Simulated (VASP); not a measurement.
Set up this calculation in VASP 6.6.1, as the native input.

```
Task                   : single point
Functional             : PBE
Potentials or basis    : VASP PAW PBE potentials, release 64 (H, Si, F)
Cutoff                 : 520 eV
k mesh                 : 2 × 2 × 1
Occupations            : fermi-dirac, width 0.05 eV
Spin                   : no spin polarisation
Dipole correction      : no
Further INCAR settings : ALGO = Normal; EDIFF = 1e-06; NBANDS = 58; NELMDL = -8
```

The structure of Si8H2F lies in POSCAR:

```
Si8H2F
1.0
    7.6791800000      0.0000000000      0.0000000000
    3.8395900000      6.6503650000      0.0000000000
    0.0000000000      0.0000000000     18.4187650000
H Si F
4 16 2
Direct
    0.1666668792      0.1666675438      0.0542924566
    0.6666681814      0.1666675438      0.0542924566
    0.1666662146      0.6666701752      0.0542924566
    0.6666675168      0.6666701752      0.0542924566
    0.1666668792      0.1666675438      0.1357311416
    0.6666681814      0.1666675438      0.1357311416
    0.1666662146      0.6666701752      0.1357311416
    0.6666675168      0.6666701752      0.1357311416
   -0.1670658348      0.3322825138      0.1795994465
    0.3226042337      0.3542211593      0.1862068385
   -0.1601810850      0.8115344045      0.1804518381
    0.3558184735      0.8373826098      0.1790456635
   -0.0700102686      0.2769622419      0.3424008070
    0.4844750030      0.2241982207      0.3182026591
   -0.0972981300      0.7718974823      0.3169376448
    0.3632738131      0.7950992164      0.3036685684
    0.0600578015     -0.0698758640      0.3651819218
    0.5991895074     -0.1392555145      0.3797160124
    0.1340151856      0.4197513971      0.3107971680
    0.6034505496      0.4435094916      0.2946397329
    0.4880882299      0.0209612555      0.4528316638
    0.6881357212     -0.3664761257      0.4185459774
```

The input as run:

INCAR

```
SYSTEM = Si8H2F
ALGO = Normal
EDIFF = 1E-6
ENCUT = 520
GGA = PE
GGA_COMPAT = .False.
ISIF = 2
ISMEAR = -1
LASPH = .True.
LCHARG = .True.
LELF = .True.
LREAL = .False.
LVHAR = .True.
LWAVE = .False.
NBANDS = 58
NELM = 120
NELMDL = -8
PREC = Accurate
SIGMA = 0.05
```

KPOINTS

```
k-points
0
Gamma
  2 2 1
  0 0 0
```

Potentials or basis: VASP PAW PBE potentials, release 64 (H, Si, F).

Launch:

```sh
$ cat potpaw_PBE.64/H/POTCAR potpaw_PBE.64/Si/POTCAR potpaw_PBE.64/F/POTCAR > POTCAR
$ mpirun -np 1 vasp_std > vasp.out
```

It gave:

```yaml
Largest_force: 2.169 eV/Å
Band_gap_on_the_k_mesh: 0.20 eV
```

Caveat: the k points lie up to 0.47 Å⁻¹ apart; the atoms stand as in a frame of molecular dynamics; there is no dipole correction, which matters where the two faces differ.

It took 12 min on 1 thread of Intel Xeon 8259CL, with other jobs on the host, peak memory 1 GiB.
